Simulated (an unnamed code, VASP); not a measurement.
Be: VASP beside the unnamed code

```xyz
2
Lattice="2.2634 0.0000 0.0000 -1.1317 1.9601 0.0000 0.0000 0.0000 3.5626" Properties=species:S:1:pos:R:3 pbc="T T T"
Be    0.0000    1.3068    2.6719
Be    1.1317    0.6534    0.8906
```

Alike in both runs: task relaxation of cell and atoms; functional PBE; k mesh 30 × 30 × 16; occupations gaussian, width 0.1 eV; no spin polarisation.

|  | VASP | unnamed code |
| --- | --- | --- |
| version | VASP 6.6.1 | unnamed code |
| potentials or method | VASP PAW PBE potentials, release 64 (Be) | scalar-relativistic, plane waves, PAW |
| plane-wave cutoff (eV) | 600 | 420 |
| valence electrons in the cell | 4 | 4 |

|  | VASP | unnamed code | unnamed code less VASP |
| --- | --- | --- | --- |
| gap on the k mesh at the Fermi level, each at its own relaxed structure (eV) | none | none | - |
| relaxed volume (Å³/atom) | 7.92 | 7.91 | -0.011 |
| relaxed length of the cell vector where the two differ most in proportion (Å) | 3.563 | 3.561 | -0.0020 |

A gap of «none» marks a metal or a gap that the smearing closes.

Cost of the runs:

|  | VASP | unnamed code |
| --- | --- | --- |
| wall time | not given | 38 s |
| run on | 1 core | 1 thread |
| processor | Intel Xeon 6975P-C (Granite Rapids) | Intel Xeon at 2.5 GHz (Skylake/Cascade Lake) |
| launch command | `mpirun -np 1 vasp_std > vasp.out` | `dft run input.yaml --threads 1 --pin off --max-ram 2560MiB --backend cpu --events-out ev --progress --plain --runs-dir out` |

Each time is that of a single run on a host shared with other jobs, which can slow it. The unnamed code's time covers its whole relaxation, of 3 steps. The unnamed code was a development build.
